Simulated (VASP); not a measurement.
# Ti (P6_3/mmc) in VASP: further runs

Ti is run at these levels: PBEsol-based screened hybrid with 25 % exact exchange, PBE, RPBE+D3(BJ); tasks: relaxation of cell and atoms, single point.

Everything below comes from runs of VASP 6.6.1. Logs are shortened: lines on timing, memory, paths and dates and some standing lists are left out, and cuts for length are marked.

### 1 The cell of the first run

Symmetry: P6_3/mmc, No. 194, hexagonal system. The conventional cell has a = 2.950 Å, b = 2.950 Å, c = 4.680 Å, α = 90.00°, β = 90.00°, γ = 120.00°. Within 3.8 Å of Ti (site symmetry -6m2) lie 12 Ti at 2.89 to 2.95 Å.

### 2 Relaxation of cell and atoms, PBEsol-based screened hybrid with 25 % exact exchange

Input file POSCAR:

```
Ti
1.0
    2.9500000000      0.0000000000      0.0000000000
   -1.4750000000      2.5547749412      0.0000000000
    0.0000000000      0.0000000000      4.6800000000
Ti
2
Direct
    0.6666666667      0.3333333333      0.7500000000
    0.3333333333      0.6666666667      0.2500000000
```

Input file INCAR.step1:

```
ALGO = Normal
EDIFF = 1E-5
EDIFFG = -0.005
ENCUT = 550
GGA = PE
GGA_COMPAT = F
IBRION = 2
ISIF = 3
ISMEAR = -1
KPAR = 8
LASPH = T
LCHARG = F
LREAL = F
LWAVE = T
NBANDS = 19
NELM = 120
NELMIN = 4
NSW = 100
PREC = Accurate
SIGMA = 0.05
```

Input file INCAR.step2:

```
AEXX = 0.25
ALGO = Normal
EDIFF = 1E-7
EDIFFG = -0.01
ENCUT = 550
GGA = PS
GGA_COMPAT = F
HFSCREEN = 0.207
IBRION = 2
ISIF = 3
ISMEAR = -1
ISTART = 1
KPAR = 8
LASPH = T
LCHARG = F
LHFCALC = T
LREAL = F
LWAVE = F
NELM = 120
NELMIN = 4
NSW = 60
PREC = Accurate
PRECFOCK = Normal
SIGMA = 0.05
```

Input file KPOINTS:

```
k-points
0
Gamma
  5 5 3
```

Potentials or basis: VASP PAW PBE potentials, release 64 (Ti_sv).

Launch:

```bash
cat potpaw_PBE.64/Ti_sv/POTCAR > POTCAR
cp INCAR.step1 INCAR
mpirun -np 8 vasp_std > vasp.out
cp INCAR.step2 INCAR
mpirun -np 8 vasp_std > vasp.out
```

OUTCAR:

```text
AEXX = 0.25
   EDIFF = 1E-7
   EDIFFG = -0.01
   ENCUT = 550
   GGA = PS
   HFSCREEN = 0.207
   IBRION = 2
   ISIF = 3
   ISMEAR = -1
   ISTART = 1
   LASPH = T
   LHFCALC = T
   LREAL = F
   NELM = 120
   NELMIN = 4
   NSW = 60
   PREC = Accurate
   PRECFOCK = Normal

 ion  position               nearest neighbor table
   1  0.667  0.333  0.750-   2 2.89   2 2.89   2 2.89   2 2.89   2 2.89   2 2.89
   2  0.333  0.667  0.250-   1 2.89   1 2.89   1 2.89   1 2.89   1 2.89   1 2.89

  LATTYP: Found a hexagonal cell.
 ALAT       =     2.9500000000
 C/A-ratio  =     1.5864406780

  Lattice vectors:

 A1 = (   2.9500000000,   0.0000000000,   0.0000000000)
 A2 = (  -1.4750000000,   2.5547749412,   0.0000000000)
 A3 = (   0.0000000000,   0.0000000000,   4.6800000000)

Analysis of symmetry for initial positions (statically):
=====================================================================
 Subroutine PRICEL returns:
 Original cell was already a primitive cell.

 Routine SETGRP: Setting up the symmetry group for a
 hexagonal supercell.

 Subroutine GETGRP returns: Found 24 space group operations
 (whereof 12 operations were pure point group operations)
 out of a pool of 24 trial point group operations.

The static configuration has the point symmetry D_3d.
 The point group associated with its full space group is D_6h.

Analysis of symmetry for dynamics (positions and initial velocities):
=====================================================================
 Subroutine PRICEL returns:
 Original cell was already a primitive cell.

 Routine SETGRP: Setting up the symmetry group for a
 hexagonal supercell.

 Subroutine GETGRP returns: Found 24 space group operations
 (whereof 12 operations were pure point group operations)
 out of a pool of 24 trial point group operations.

The dynamic configuration has the point symmetry D_3d.
 The point group associated with its full space group is D_6h.

 Subroutine INISYM returns: Found 24 space group operations
 (whereof 12 operations are pure point group operations),
 and found     1 'primitive' translations

----------------------------------------------------------------------------------------

                                     Primitive cell

  volume of cell :      35.2712

  direct lattice vectors                    reciprocal lattice vectors
[... 69 lines left out ...]
   LASPH  =      T    aspherical Exc in radial PAW
   ENCUT  =  550.0 eV  40.42 Ry    6.36 a.u.   5.64  5.64  8.95*2*pi/ulx,y,z
   NELM   =    120;   NELMIN=  4; NELMDL=  0     # of ELM steps
   EDIFF  = 0.1E-06   stopping-criterion for ELM
   LREAL  =      F    real-space projection
   EDIFFG = -.1E-01   stopping-criterion for IOM
   NSW    =     60    number of steps for IOM
   IBRION =      2    ionic relax: 0-MD 1-quasi-New 2-CG
   NFREE  =      1    steps in history (QN), initial steepest desc. (CG)
   ISIF   =      3    stress and relaxation
   ISYM   =      3    0-nonsym 1-usesym 2-fastsym
   POTIM  = 0.5000    time-step for ionic-motion
   TEBEG  =    0.0;   TEEND  =   0.0 temperature during run
   PSTRESS=    0.0 pullay stress
   NELECT =      24.0000    total number of electrons
   NUPDOWN=      -1.0000    fix difference up-down
   EMIN   =  10.00;   EMAX   =-10.00  energy-range for DOS
   EFERMI =   0.00;   METHOD = LEGACY
   ISMEAR =    -1;   SIGMA  =   0.05  broadening in eV -4-tet -1-fermi 0-gaus
   EFERMI_NEDOS =   21; number of points for ismear=-14 and -15
   IALGO  =     38    algorithm
   IMIX   =      1    mixing-type and parameters
     AMIX     =   0.40;   BMIX     =  1.00
     AMIX_MAG =   1.60;   BMIX_MAG =  1.00
  volume/ion in A,a.u.               =      17.64       119.01
  Fermi-wavevector in a.u.,A,eV,Ry     =   1.439920  2.721055 28.209912  2.073370
  Thomas-Fermi vector in A             =   2.558722
   LORBIT       =      0    0 simple, 1 ext, 2 COOP (PROOUT), +10 PAW based schemes
   GGA     = PS    functional components
   LHFCALC =     T    Hartree Fock is set to
   PRECFOCK=normal    Normal, Fast or Accurate (Low or Medium for compatibility)
   ENCUT4O =  -1.0   cutoff for four orbital integrals eV
   NKREDX  =     1    reduce k-point grid by
   NKREDY  =     1    reduce k-point grid by
   NKREDZ  =     1    reduce k-point grid by
   AEXX    =    0.2500 exact exchange contribution
   HFSCREEN=    0.2070 screening length (either q_TF or 0.3 A-1)
   HFSCREENC=   0.2070 screening length for correlation (either q_TF or 0.3 A-1)
   ENCUTFOCK=  -1.0 apply spherical cutoff to Coloumb kernel
   IVDW    =     0    specifies the selected vdW correction
   LEPSILON=     F    determine dielectric tensor
   LRPA    =     F    only Hartree local field effects (RPA)
 conjugate gradient relaxation of ions
 non-spin polarized calculation
  energy-cutoff  :      550.00
  volume of cell :       35.27
 maximum number of plane-waves:      1085
 NGX is ok and might be reduce to    24

--------------------------------------- Ionic step        1  -------------------------------------------

 number of electron      24.0000002 magnetization

 Free energy of the ion-electron system (eV)
  ---------------------------------------------------
  ext. energy  EPLUGINS =         0.00000000
  ---------------------------------------------------
  free energy    TOTEN  =       -19.57728951 eV

  energy without entropy =      -19.55614779  energy(sigma->0) =      -19.56671865

------------------------ aborting loop because EDIFF is reached ----------------------------------------

  FORCE on cell =-STRESS in cart. coord.  units (eV):
  Direction    XX          YY          ZZ          XY          YZ          ZX
  --------------------------------------------------------------------------------------
  -------------------------------------------------------------------------------------
  Total       -1.3042871     -1.3042871     -2.2315234      0.0000000      0.0000000      0.0000000
  in kB      -59.2465752    -59.2465752   -101.3658155      0.0000000      0.0000000      0.0000000
  external PRESSURE =     -73.2863219 kB  Pullay stress =       0.0000000 kB
[... 239 lines left out ...]
--------------------------------------- Ionic step        8  -------------------------------------------

 number of electron      23.9999988 magnetization

 Free energy of the ion-electron system (eV)
  ---------------------------------------------------
  ext. energy  EPLUGINS =         0.00000000
  ---------------------------------------------------
  free energy    TOTEN  =       -19.63793450 eV

  energy without entropy =      -19.62319932  energy(sigma->0) =      -19.63056691

 E-fermi :   8.9089     XC(G=0):  -9.7386

 val. band max:        8.7230006550   @ k =   0.2000   0.0000   0.3333
 cond. band min:       8.9151918575   @ k =   0.4000   0.2000   0.3333
 fundamental gap:      0.1921912025
 Fermi energy:         8.9089139943

 k-point     1 :       0.0000    0.0000    0.0000
  band No.  band energies     occupation
      1     -52.7455      2.00000
      2     -52.5437      2.00000
      3     -27.9133      2.00000
      4     -27.0537      2.00000
      5     -27.0537      2.00000
      6     -26.9576      2.00000
[... 208 lines left out ...]
  FREE ENERGIE OF THE ION-ELECTRON SYSTEM (eV)
  ---------------------------------------------------
  free  energy   TOTEN  =       -19.6379345008 eV

  energy  without entropy=      -19.6231993212  energy(sigma->0) =      -19.63056691

 reached required accuracy - stopping structural energy minimisation
```

Run time: 15 min. Hardware: 8 MPI ranks of Intel Xeon 6975P-C (Granite Rapids), shared host; peak memory 0.25 GiB.

What came out:

```
Free energy                           : -19.6379 eV
Relaxed volume                        : 16.57 Å³/atom
Relaxed cell                          : a = 2.925 Å, b = 2.925 Å, c = 4.474 Å, α = 90.00°, β = 90.00°, γ = 120.00°
Space group after relaxing (to 0.1 Å) : P6_3/mmc (No. 194)
Energy gained by relaxing             : 30.3 meV/atom
Ionic steps                           : 8
Pressure after relaxing               : 0.0 GPa
Band gap on the k mesh                : zero (bands 12 and 13 overlap by 1.00 eV)
```

Step by step:
```
step  energy change (eV)  largest force (eV/Å)  pressure (GPa)  volume (Å³)
   1              0.0000                0.0000           -7.33        35.27
   2             -0.0129                0.0000            8.26        31.31
   3             -0.0562                0.0000            0.38        33.10
   4             -0.0598                0.0000            0.06        33.16
   5             -0.0606                0.0000           -0.24        33.21
   6             -0.0606                0.0000           -0.25        33.20
   7             -0.0606                0.0000            0.23        33.08
   8             -0.0606                0.0000            0.05        33.14
```

Final structure:
```
Ti
1.0
     2.92467    0.00000    0.00000
    -1.46233    2.53284    0.00000
     0.00000    0.00000    4.47364
Ti
2
Direct
  0.66667 0.33333 0.75000
  0.33333 0.66667 0.25000
```

Caveat: the k points lie up to 0.50 Å⁻¹ apart in the final cell, too coarse for converged energies and pressures of a metal; the PAW data sets were made with another functional, which shifts forces and pressure a little.

### 3 Single point, PBE

Input file INCAR:

```
SYSTEM = Ti
PREC = Accurate ; ENCUT = 520
EDIFF = 1E-7 ; ISMEAR = -1
SIGMA = 0.03 ; LREAL = .FALSE.
LASPH = .TRUE. ; NELM = 80
ALGO = Normal ; ISIF = 2
LWAVE = .FALSE. ; LCHARG = .TRUE.
GGA = PE ; LELF = .TRUE.
LVHAR = .TRUE. ; NBANDS = 19
```

Input file KPOINTS:

```
Automatic mesh
0
G
  7 7 4
  0 0 0
```

POSCAR is that of step 2.

Potentials or basis: VASP PAW PBE potentials, release 64 (Ti_sv).

Launch:

```bash
cat potpaw_PBE.64/Ti_sv/POTCAR > POTCAR
mpirun -np 1 vasp_std > vasp.out
```

OUTCAR:

```text
SYSTEM = Ti
   PREC = Accurate
   ENCUT = 520
   EDIFF = 1E-7
   ISMEAR = -1
   LREAL = .FALSE.
   LASPH = .TRUE.
   NELM = 80
   ISIF = 2
   GGA = PE

 ion  position               nearest neighbor table
   1  0.667  0.333  0.750-   2 2.89   2 2.89   2 2.89   2 2.89   2 2.89   2 2.89
   2  0.333  0.667  0.250-   1 2.89   1 2.89   1 2.89   1 2.89   1 2.89   1 2.89

  LATTYP: Found a hexagonal cell.
 ALAT       =     2.9500000000
 C/A-ratio  =     1.5864406780

  Lattice vectors:

 A1 = (   2.9500000000,   0.0000000000,   0.0000000000)
 A2 = (  -1.4750000000,   2.5547749412,   0.0000000000)
 A3 = (   0.0000000000,   0.0000000000,   4.6800000000)

Analysis of symmetry for initial positions (statically):
=====================================================================
 Subroutine PRICEL returns:
 Original cell was already a primitive cell.

 Routine SETGRP: Setting up the symmetry group for a
 hexagonal supercell.

 Subroutine GETGRP returns: Found 24 space group operations
[... 161 lines left out ...]
  ---------------------------------------------------
  free energy    TOTEN  =       -15.67454688 eV

  energy without entropy =      -15.66687264  energy(sigma->0) =      -15.67070976

 E-fermi :   8.2519     XC(G=0): -11.4265

 val. band max:        8.2302346407   @ k =   0.2857   0.2857   0.2500
 cond. band min:       8.2561474333   @ k =   0.0000   0.0000   0.5000
 fundamental gap:      0.0259127925
 Fermi energy:         8.2519405133

 k-point     1 :       0.0000    0.0000    0.0000
  band No.  band energies     occupation
      1     -48.7173      2.00000
      2     -48.5898      2.00000
      3     -25.2757      2.00000
      4     -24.6785      2.00000
      5     -24.6785      2.00000
      6     -24.6045      2.00000
[... 505 lines left out ...]
      6     -24.9050      2.00000
[... 11 lines left out ...]
     18      11.3645      0.00000
     19      13.8503      0.00000

------------------------ aborting loop because EDIFF is reached ----------------------------------------

  FORCE on cell =-STRESS in cart. coord.  units (eV):
  Direction    XX          YY          ZZ          XY          YZ          ZX
  --------------------------------------------------------------------------------------
  -------------------------------------------------------------------------------------
  Total       -0.4543124     -0.4543124     -0.2002793      0.0000000     -0.0000000      0.0000000
  in kB      -20.6369091    -20.6369091     -9.0975860      0.0000000     -0.0000000      0.0000000
  external PRESSURE =     -16.7904681 kB  Pullay stress =       0.0000000 kB

 VOLUME and BASIS-vectors are now :
 -----------------------------------------------------------------------------
  energy-cutoff  :      520.00
  volume of cell :       35.27
      direct lattice vectors                 reciprocal lattice vectors
     2.950000000  0.000000000  0.000000000     0.338983051  0.195711956  0.000000000
    -1.475000000  2.554774941  0.000000000     0.000000000  0.391423911  0.000000000
     0.000000000  0.000000000  4.680000000     0.000000000  0.000000000  0.213675214

 POSITION                                       TOTAL-FORCE (eV/Angst)
 -----------------------------------------------------------------------------------
      1.47500      0.85159      3.51000         0.000000      0.000000      0.000000
     -0.00000      1.70318      1.17000        -0.000000     -0.000000      0.000000
 -----------------------------------------------------------------------------------
    total drift:                               -0.000000      0.000000     -0.000000

  FREE ENERGIE OF THE ION-ELECTRON SYSTEM (eV)
  ---------------------------------------------------
  free  energy   TOTEN  =       -15.6745468756 eV

  energy  without entropy=      -15.6668726421  energy(sigma->0) =      -15.67070976
```

OSZICAR:

```text
N       E                     dE             d eps       ncg     rms          rms(c)
DAV:   1     0.268033525302E+03    0.26803E+03   -0.13155E+04   912   0.158E+03
DAV:   2     0.133439577702E+02   -0.25469E+03   -0.25047E+03   951   0.449E+02
DAV:   3    -0.162836750249E+02   -0.29628E+02   -0.29340E+02  1681   0.126E+02
DAV:   4    -0.177279415186E+02   -0.14443E+01   -0.14425E+01  1071   0.278E+01
DAV:   5    -0.178014994401E+02   -0.73558E-01   -0.73548E-01  1360   0.429E+00    0.117E+01
DAV:   6    -0.156748968582E+02    0.21266E+01   -0.78189E+00  1039   0.279E+01    0.288E+00
DAV:   7    -0.156575852848E+02    0.17312E-01   -0.70878E-01  1362   0.605E+00    0.206E+00
DAV:   8    -0.156816748685E+02   -0.24090E-01   -0.19125E-01   991   0.504E+00    0.672E-01
DAV:   9    -0.156741516680E+02    0.75232E-02   -0.42843E-02  1052   0.207E+00    0.659E-02
DAV:  10    -0.156745073810E+02   -0.35571E-03   -0.29053E-03  1315   0.320E-01    0.762E-02
DAV:  11    -0.156745564502E+02   -0.49069E-04   -0.13145E-04  1055   0.762E-02    0.318E-02
DAV:  12    -0.156745452426E+02    0.11208E-04   -0.30562E-05  1099   0.438E-02    0.843E-03
DAV:  13    -0.156745461572E+02   -0.91461E-06   -0.18397E-06  1014   0.121E-02    0.146E-03
DAV:  14    -0.156745465482E+02   -0.39101E-06   -0.11525E-07   663   0.200E-03    0.960E-04
DAV:  15    -0.156745469352E+02   -0.38704E-06   -0.62031E-08   488   0.206E-03    0.331E-04
DAV:  16    -0.156745468756E+02    0.59618E-07   -0.17366E-08   474   0.108E-03
   1 F= -.15674547E+02 E0= -.15670710E+02  d E =-.767423E-02
```

stdout:

```text
POSCAR found type information on POSCAR Ti
 POSCAR found :  1 types and       2 ions
 scaLAPACK will be used
 LDA part: xc-table for (Slater+PW92), standard interpolation
 POSCAR, INCAR and KPOINTS ok, starting setup
 FFT: planning ... GRIDC
 FFT: planning ... GRID_SOFT
 FFT: planning ... GRID
 WAVECAR not read
 entering main loop
```

It took 15 s on 1 thread of Intel Xeon Platinum 8259CL at 2.50GHz (Skylake/Cascade Lake), shared host; peak memory 0.15 GiB.

Results:

```yaml
Free_energy: -15.6745 eV
Pressure: -1.7 GPa
Band_gap_on_the_k_mesh: zero (bands 12 and 13 overlap by 0.99 eV)
```

Stress tensor (GPa, compression positive):
```
-2.06  0.00  0.00
 0.00 -2.06  0.00
 0.00  0.00 -0.91
```

(Continued in part 2 of 2.)

The gap in the log of VASP goes by the Fermi energy; the results here count the filled bands.